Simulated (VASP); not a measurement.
# Hf6SiO16 (a cell with a defect) in VASP: notebook

The runs below take Hf6SiO16 (a cell with a defect) through single point, with PBE.

All numbers are computed with VASP 6.6.1; they aren't measurements. Logs are shortened: lines on timing, memory, paths and dates and some standing lists are left out, and cuts for length are marked.

### Step 1. The cell of the first run

The cell holds a defect, 23 atoms: a = 7.328 Å, b = 7.328 Å, c = 7.328 Å, α = 121.07°, β = 121.07°, γ = 88.16°.

### Step 2. Single point, PBE

INCAR reads:

```
SYSTEM = Hf6SiO16
PREC = Accurate ; ENCUT = 520
EDIFF = 1E-6 ; ISMEAR = -1
SIGMA = 0.01 ; LREAL = .FALSE.
LASPH = .TRUE. ; NELM = 120
ALGO = Normal ; ISIF = 2
LWAVE = .FALSE. ; LCHARG = .TRUE.
GGA = PE ; LELF = .TRUE.
LVHAR = .TRUE. ; NBANDS = 97
NELECT = 164.0 ; GGA_COMPAT = .FALSE.
```

KPOINTS reads:

```
regular mesh
0
G
  1 1 1
  0 0 0
```

POSCAR reads:

```
Hf6SiO16
1.0
   -3.6047748000      3.6047748000      5.2647067900
    3.6047748000     -3.6047748000      5.2647067900
    3.6047748000      3.6047748000     -5.2647067900
Hf Si O
6 1 16
Direct
   -0.0359414245     -0.0005561350      0.4711681296
    0.4509642296     -0.0040639181     -0.0325512706
   -0.0608639970     -0.0245366237     -0.0342406965
   -0.0331004460      0.5229516269      0.4673982685
    0.4708659360      0.0316809417      0.4541529196
    0.4793135272      0.4521842319     -0.0725881683
    0.1929411228      0.5500782732      0.1538498327
    0.1541721546      0.3426968303      0.8677310438
    0.1164781954      0.7939539423      0.2212902454
    0.6314696813      0.3290478768      0.2041968059
    0.6697597972      0.8595527906      0.9178390284
    0.4146761233      0.1048571853      0.7304335627
    0.4544319812      0.6804332004      0.3208359923
    1.0244136580      0.2004828537      0.3779148700
    0.8983708435      0.6641508029      0.7228993889
    0.1060070056      0.4303824700      0.2382741080
    0.1327746366      0.8548478990      0.6494185157
    0.5590731681      0.3661888581      0.6805566606
    0.6586501163      1.0217511622      0.3176518822
    0.2791035902      0.0487811578      0.1417790371
    0.3053491637      0.6332711742      0.8165020461
    0.8125625365      0.0499409713      0.7140509859
    0.7870521671      0.6576750143      0.2358123731
```

Potentials or basis: VASP PAW PBE potentials, release 64 (Hf_pv, Si, O).

The run is started by

```bash
> cat potpaw_PBE.64/Hf_pv/POTCAR potpaw_PBE.64/Si/POTCAR potpaw_PBE.64/O/POTCAR > POTCAR
> mpirun -np 1 vasp_gam > vasp.out
```

OUTCAR:

```text
SYSTEM = Hf6SiO16
   PREC = Accurate
   ENCUT = 520
   EDIFF = 1E-6
   ISMEAR = -1
   LREAL = .FALSE.
   LASPH = .TRUE.
   NELM = 120
   ISIF = 2
   GGA = PE
   NELECT = 164.0

 ion  position               nearest neighbor table
   1  0.964  0.999  0.471-  19 1.97  17 2.01  14 2.06  23 2.09   8 2.28  22 2.42   9 2.45  12 2.70
                             4 3.48   3 3.52   5 3.56   2 3.56   6 3.57   2 3.65   6 3.79   5 3.80
   2  0.451  0.996  0.967-  11 1.96  17 2.00  10 2.05  19 2.10  20 2.12  12 2.16  21 2.31   5 3.36
                             4 3.51   6 3.53   1 3.56   3 3.58   1 3.65   3 3.75   4 3.83   6 3.85
   3  0.939  0.975  0.966-  15 1.94  22 1.95  11 1.96  20 2.05  14 2.28   9 2.63  16 2.73   5 3.51
                             1 3.52   4 3.55   2 3.58   4 3.70   2 3.75   5 3.77   1 3.81
   4  0.967  0.523  0.467-  15 1.94  10 2.07  17 2.08  21 2.19  14 2.19  16 2.21  23 2.22   1 3.48
                             6 3.48   2 3.51   3 3.55   3 3.70   6 3.79   2 3.83   1 3.85
   5  0.471  0.032  0.454-  18 1.99  20 2.05  19 2.06  12 2.07  22 2.18  13 2.21   9 2.31   7 3.04
                             6 3.21   2 3.36   3 3.51   1 3.56   3 3.77   1 3.80
   6  0.479  0.452  0.927-  18 1.98  23 1.98  21 2.00  12 2.09   8 2.28  10 2.38  13 2.59   7 3.15
                             5 3.21   4 3.48   2 3.53   1 3.57   4 3.79   1 3.79   2 3.85
   7  0.193  0.550  0.154-  16 1.60  13 1.60   8 1.71   9 1.75   5 3.04   6 3.15
   8  0.154  0.343  0.868-   7 1.71   6 2.28   1 2.28
   9  0.116  0.794  0.221-   7 1.75   5 2.31   1 2.45   3 2.63
  10  0.631  0.329  0.204-   2 2.05   4 2.07   6 2.38
  11  0.670  0.860  0.918-   2 1.96   3 1.96
  12  0.415  0.105  0.730-   5 2.07   6 2.09   2 2.16   1 2.70
  13  0.454  0.680  0.321-   7 1.60   5 2.21   6 2.59
  14  0.024  0.200  0.378-   1 2.06   4 2.19   3 2.28
  15  0.898  0.664  0.723-   3 1.94   4 1.94
  16  0.106  0.430  0.238-   7 1.60   4 2.21   3 2.73
  17  0.133  0.855  0.649-   2 2.00   1 2.01   4 2.08
  18  0.559  0.366  0.681-   6 1.98   5 1.99
  19  0.659  0.022  0.318-   1 1.97   5 2.06   2 2.10
  20  0.279  0.049  0.142-   5 2.05   3 2.05   2 2.12
  21  0.305  0.633  0.817-   6 2.00   4 2.19   2 2.31
  22  0.813  0.050  0.714-   3 1.95   5 2.18   1 2.42
  23  0.787  0.658  0.236-   6 1.98   1 2.09   4 2.22

  LATTYP: Found a body centered tetragonal cell.
 ALAT       =     7.2095496000
 C/A-ratio  =     1.4604814675

  Lattice vectors:

 A1 = (  -3.6047748000,   3.6047748000,   5.2647067900)
 A2 = (   3.6047748000,  -3.6047748000,   5.2647067900)
 A3 = (   3.6047748000,   3.6047748000,  -5.2647067900)

Analysis of symmetry for initial positions (statically):
=====================================================================
 Subroutine PRICEL returns:
 Original cell was already a primitive cell.

 Routine SETGRP: Setting up the symmetry group for a
 body centered tetragonal supercell.

 Subroutine GETGRP returns: Found  1 space group operations
 (whereof  1 operations were pure point group operations)
 out of a pool of 16 trial point group operations.

The static configuration has the point symmetry C_1 .

Analysis of symmetry for dynamics (positions and initial velocities):
=====================================================================
 Subroutine PRICEL returns:
 Original cell was already a primitive cell.

 Routine SETGRP: Setting up the symmetry group for a
 body centered tetragonal supercell.

 Subroutine GETGRP returns: Found  1 space group operations
 (whereof  1 operations were pure point group operations)
 out of a pool of 16 trial point group operations.

The dynamic configuration has the point symmetry C_1 .

 Subroutine INISYM returns: Found  1 space group operations
 (whereof  1 operations are pure point group operations),
 and found     1 'primitive' translations

----------------------------------------------------------------------------------------

                                     Primitive cell

  volume of cell :     273.6469

  direct lattice vectors                    reciprocal lattice vectors
    -3.604774800  3.604774800  5.264706790     0.000000000  0.138704920  0.094972051
     3.604774800 -3.604774800  5.264706790     0.138704920  0.000000000  0.094972051
     3.604774800  3.604774800 -5.264706790     0.138704920  0.138704920  0.000000000

  length of vectors
     7.328433687  7.328433687  7.328433687     0.168103377  0.168103377  0.196158379

  position of ions in fractional coordinates (direct lattice)
     0.964058575  0.999443865  0.471168130
     0.450964230  0.995936082  0.967448729
     0.939136003  0.975463376  0.965759304
     0.966899554  0.522951627  0.467398268
     0.470865936  0.031680942  0.454152920
     0.479313527  0.452184232  0.927411832
[... 15 lines left out ...]
     0.812562537  0.049940971  0.714050986
     0.787052167  0.657675014  0.235812373

  ion indices of the primitive-cell ions
   primitive index   ion index
                 1           1
                 2           2
                 3           3
                 4           4
                 5           5
                 6           6
[... 15 lines left out ...]
                22          22
                23          23

----------------------------------------------------------------------------------------

 KPOINTS: regular mesh

Automatic generation of k-mesh.
 Grid dimensions read from file:
 generate k-points for:    1    1    1

 Generating k-lattice:

  Cartesian coordinates                     Fractional coordinates (reciprocal lattice)
     0.000000000  0.138704920  0.094972051     1.000000000 -0.000000000  0.000000000
     0.138704920  0.000000000  0.094972051    -0.000000000  1.000000000  0.000000000
     0.138704920  0.138704920  0.000000000     0.000000000  0.000000000  1.000000000

  Length of vectors
     0.168103377  0.168103377  0.196158379

  Shift w.r.t. Gamma in fractional coordinates (k-lattice)
     0.000000000  0.000000000  0.000000000

 Subroutine IBZKPT returns following result:
 ===========================================

 Found      1 irreducible k-points:

 Following reciprocal coordinates:
            Coordinates               Weight
  0.000000  0.000000  0.000000      1.000000
   k-points           NKPTS =      1   k-points in BZ     NKDIM =      1   number of bands    NBANDS=     97
   number of dos      NEDOS =    301   number of ions     NIONS =     23
   total plane-waves  NPLWV = 175616
   dimension x,y,z NGX =    56 NGY =   56 NGZ =   56
   dimension x,y,z NGXF=   112 NGYF=  112 NGZF=  112
   ions per type =               6   1  16
   NGX,Y,Z   is equivalent  to a cutoff of  12.70, 12.70, 12.70 a.u.
   NGXF,Y,Z  is equivalent  to a cutoff of  25.41, 25.41, 25.41 a.u.
 SYSTEM =  Hf6SiO16
   PREC   = accura    normal or accurate (medium, high low for compatibility)
   ISTART =      0    job   : 0-new  1-cont  2-samecut
   ICHARG =      2    charge: 1-file 2-atom 10-const
   ISPIN  =      1    spin polarized calculation?
   LNONCOLLINEAR =      F non collinear calculations
   LSORBIT =      F    spin-orbit coupling
   LASPH  =      T    aspherical Exc in radial PAW
   ENCUT  =  520.0 eV  38.22 Ry    6.18 a.u.  13.63 13.63 13.63*2*pi/ulx,y,z
   NELM   =    120;   NELMIN=  2; NELMDL= -5     # of ELM steps
   EDIFF  = 0.1E-05   stopping-criterion for ELM
   LREAL  =      F    real-space projection
   EDIFFG = 0.1E-04   stopping-criterion for IOM
   NSW    =      0    number of steps for IOM
   IBRION =     -1    ionic relax: 0-MD 1-quasi-New 2-CG
   NFREE  =      0    steps in history (QN), initial steepest desc. (CG)
   ISIF   =      2    stress and relaxation
   ISYM   =      2    0-nonsym 1-usesym 2-fastsym
   POTIM  = 0.5000    time-step for ionic-motion
   TEBEG  =    0.0;   TEEND  =   0.0 temperature during run
   PSTRESS=    0.0 pullay stress
   NELECT =     164.0000    total number of electrons
   NUPDOWN=      -1.0000    fix difference up-down
   EMIN   =  10.00;   EMAX   =-10.00  energy-range for DOS
   EFERMI =   0.00;   METHOD = LEGACY
   ISMEAR =    -1;   SIGMA  =   0.01  broadening in eV -4-tet -1-fermi 0-gaus
   EFERMI_NEDOS =   21; number of points for ismear=-14 and -15
   IALGO  =     38    algorithm
   IMIX   =      4    mixing-type and parameters
     AMIX     =   0.40;   BMIX     =  1.00
     AMIX_MAG =   1.60;   BMIX_MAG =  1.00
  volume/ion in A,a.u.               =      11.90        80.29
  Fermi-wavevector in a.u.,A,eV,Ry     =   1.380255  2.608304 25.920508  1.905104
  Thomas-Fermi vector in A             =   2.505149
   LORBIT       =      0    0 simple, 1 ext, 2 COOP (PROOUT), +10 PAW based schemes
   GGA     = PE    functional components
   LHFCALC =     F    Hartree Fock is set to
   AEXX    =    0.0000 exact exchange contribution
   IVDW    =     0    specifies the selected vdW correction
   LEPSILON=     F    determine dielectric tensor
   LRPA    =     F    only Hartree local field effects (RPA)
 non-spin polarized calculation
  energy-cutoff  :      520.00
  volume of cell :      273.65
 maximum number of plane-waves:      3684
 NGX is ok and might be reduce to    54
   NGX = 27   NGY = 27   NGZ = 27

 number of electron     163.9999998 magnetization

 Free energy of the ion-electron system (eV)
  ---------------------------------------------------
  ext. energy  EPLUGINS =         0.00000000
  ---------------------------------------------------
  free energy    TOTEN  =      -199.06460040 eV

  energy without entropy =     -199.06460040  energy(sigma->0) =     -199.06460040

 E-fermi :   3.0004     XC(G=0): -11.0403

 val. band max:        2.6422453287   @ k =   0.0000   0.0000   0.0000
 cond. band min:       7.1096024252   @ k =   0.0000   0.0000   0.0000
 fundamental gap:      4.4673570965
 Fermi energy:         3.0003501264

 k-point     1 :       0.0000    0.0000    0.0000
  band No.  band energies     occupation
      1     -27.5048      2.00000
      2     -27.3896      2.00000
      3     -27.3797      2.00000
      4     -27.1011      2.00000
      5     -26.9676      2.00000
      6     -26.9155      2.00000
[... 86 lines left out ...]
     93       8.6270      0.00000
     94       8.8232      0.00000
 [bands above 94 left out]

------------------------ aborting loop because EDIFF is reached ----------------------------------------

  FORCE on cell =-STRESS in cart. coord.  units (eV):
  Direction    XX          YY          ZZ          XY          YZ          ZX
  --------------------------------------------------------------------------------------
  -------------------------------------------------------------------------------------
  Total       33.1072713     46.7530252     44.7938143      5.5842847      3.5603062     -2.9181650
  in kB      193.8400503    273.7346929    262.2636921     32.6954772     20.8452676    -17.0855894
  external PRESSURE =     243.2794784 kB  Pullay stress =       0.0000000 kB

 VOLUME and BASIS-vectors are now :
 -----------------------------------------------------------------------------
  energy-cutoff  :      520.00
  volume of cell :      273.65
      direct lattice vectors                 reciprocal lattice vectors
    -3.604774800  3.604774800  5.264706790     0.000000000  0.138704920  0.094972051
     3.604774800 -3.604774800  5.264706790     0.138704920  0.000000000  0.094972051
     3.604774800  3.604774800 -5.264706790     0.138704920  0.138704920  0.000000000

 POSITION                                       TOTAL-FORCE (eV/Angst)
 -----------------------------------------------------------------------------------
      1.82601      1.57090      7.85670        -0.081779      0.040485     -0.136111
      5.45194      1.52293      2.52417         0.037969      0.030515     -0.098134
      3.61230      3.35039      4.99536        -0.240107      0.035655     -0.081530
      0.08453      3.28520      5.38291        -0.037703      0.026096      0.111937
      0.05396      3.22028      0.25478         0.079771      0.099110      0.150076
      3.24532      3.44091      0.02151        -0.011788      0.160246     -0.005363
[... 15 lines left out ...]
     -0.17509      5.32307      0.78156         0.044971     -0.021806     -0.183129
      0.38367      1.31643      6.36458         0.083800      0.002144      0.039842
 -----------------------------------------------------------------------------------
    total drift:                               -0.000396     -0.000208      0.000208

  FREE ENERGIE OF THE ION-ELECTRON SYSTEM (eV)
  ---------------------------------------------------
  free  energy   TOTEN  =      -199.0646004018 eV

  energy  without entropy=     -199.0646004018  energy(sigma->0) =     -199.06460040
```

Run time: 1.7 min. Hardware: 1 thread of Intel Xeon 8481C, shared host; peak memory 0.41 GiB.

Results:

* Free energy: -199.0646 eV
* Largest force: 1.152 eV/Å

Forces on the atoms (eV/Å):
```
Hf  -0.082  0.040 -0.136
Hf   0.038  0.031 -0.098
Hf  -0.240  0.036 -0.082
Hf  -0.038  0.026  0.112
Hf   0.080  0.099  0.150
Hf  -0.012  0.160 -0.005
Si   0.277 -1.097  0.215
O    0.150 -0.013 -0.085
O   -0.380  0.136 -0.166
O   -0.393  0.154  0.302
O    0.229 -0.018  0.146
O    0.013 -0.403 -0.247
O   -0.112  0.013  0.288
O   -0.145  0.369  0.070
O   -0.084  0.028  0.078
O    0.248 -0.149 -0.123
O    0.160  0.043 -0.165
O    0.027  0.291 -0.205
O    0.091  0.053  0.081
O    0.063  0.128 -0.012
O   -0.019  0.094  0.027
O    0.045 -0.022 -0.183
O    0.084  0.002  0.040
```

Caveat: the k points lie up to 1.06 Å⁻¹ apart, too coarse for converged energies, forces and pressures; the cell carries a net charge on a neutralising background, which shifts energy and pressure; the cell is charged against a uniform background, so pressure and absolute levels hang on convention; spin-orbit coupling is left out, which moves the levels of the heavy elements.

### Step 3. Single point, PBE

INCAR reads:

```
  ALGO = Normal
  EDIFF = 1E-6
  ENCUT = 520
  GGA = PE
  GGA_COMPAT = False
  ISIF = 2
  ISMEAR = -1
  LASPH = True
  LCHARG = False
  LREAL = False
  LWAVE = False
  NBANDS = 97
  NELECT = 164.0
  NELM = 120
  PREC = Accurate
  SIGMA = 0.01
```

KPOINTS reads:

```
k-points
0
Gamma
  1 1 1
```

POSCAR reads:

```
Hf6SiO16
1.0
   -3.6047748000      3.6047748000      5.2647067900
    3.6047748000     -3.6047748000      5.2647067900
    3.6047748000      3.6047748000     -5.2647067900
Hf Si O
6 1 16
Direct
   -0.0491886791      0.0117643657      0.4673956331
    0.4553885278     -0.0074585549     -0.0420146912
   -0.0590549965      0.0113188865     -0.0028245870
   -0.0410990379      0.5525313880      0.4859845891
    0.4561745553      0.0188164435      0.4420113845
    0.4661695034      0.4569542260     -0.1037887304
    0.3762823016      0.4610480684      0.3052314114
    0.1832531067      0.2962077356      0.8132211199
    0.1248634337      0.9375375015      0.3043344067
    0.5495346741      0.3522284513      0.2415092615
    0.6580529799      0.8271844884      0.8945726651
    0.5302686805      0.1462423330      0.8142837383
    0.4185539651      0.6904910637      0.3370360334
    0.9128148742      0.2194116413      0.3189673596
    0.8958624780      0.6809325468      0.7354268011
    0.1351781878      0.3887625449      0.2369367152
    0.1507080065      0.8505959718      0.6165676425
    0.5096047254      0.3585112369      0.6152065311
    0.6255815588      0.9911927476      0.2869868598
    0.2633449035      0.0310194334      0.1057072969
    0.2865419333      0.6308662167      0.7883156806
    0.8246239268      0.0388174182      0.7008034177
    0.7696096389      0.6406745387      0.2269012755
```

Potentials or basis: VASP PAW PBE potentials, release 64 (Hf_pv, Si, O).

The run is started by

```bash
> cat potpaw_PBE.64/Hf_pv/POTCAR potpaw_PBE.64/Si/POTCAR potpaw_PBE.64/O/POTCAR > POTCAR
> mpirun -np 1 vasp_gam > vasp.out
```

Run time: 59 s. Hardware: 1 thread of Intel Xeon 8481C, shared host; peak memory 0.41 GiB.

Results (log left out):

| Item | Value |
| --- | --- |
| Free energy | -197.7278 eV |
| Largest force | 0.245 eV/Å |

Forces in eV/Å, atoms in the order of the input:
```
Hf  -0.033  0.023 -0.025
Hf   0.030  0.033 -0.073
Hf  -0.076  0.056 -0.053
Hf   0.046  0.055  0.069
Hf  -0.012 -0.021  0.005
Hf  -0.026 -0.048 -0.012
Si   0.007  0.056 -0.016
O   -0.115 -0.019  0.048
O    0.087 -0.007  0.055
O   -0.175  0.048  0.033
O    0.115 -0.016  0.090
O    0.000 -0.067 -0.010
O    0.139 -0.086  0.183
O   -0.023  0.000  0.033
O    0.022 -0.030  0.134
O    0.007 -0.071 -0.175
O    0.055 -0.001 -0.040
O   -0.032  0.046 -0.140
O    0.017  0.001  0.009
O   -0.006  0.009 -0.019
O   -0.039  0.001 -0.022
O    0.002  0.026 -0.031
O    0.012  0.013 -0.041
```

Levels at points of the mesh, in eV from the Fermi level:
```
           k point  band 78  band 79  band 80  band 81  band 82  band 83  band 84  band 85  band 86  band 87
(0.00, 0.00, 0.00)    -0.67    -0.63    -0.52    -0.36    -0.30     3.44     4.33     4.56     4.65     4.88
```

Caveat: the k points lie up to 1.06 Å⁻¹ apart, too coarse for converged energies, forces and pressures; the cell carries a net charge on a neutralising background, which shifts energy and pressure; the cell is charged against a uniform background, so pressure and absolute levels hang on convention; spin-orbit coupling is left out, which moves the levels of the heavy elements.
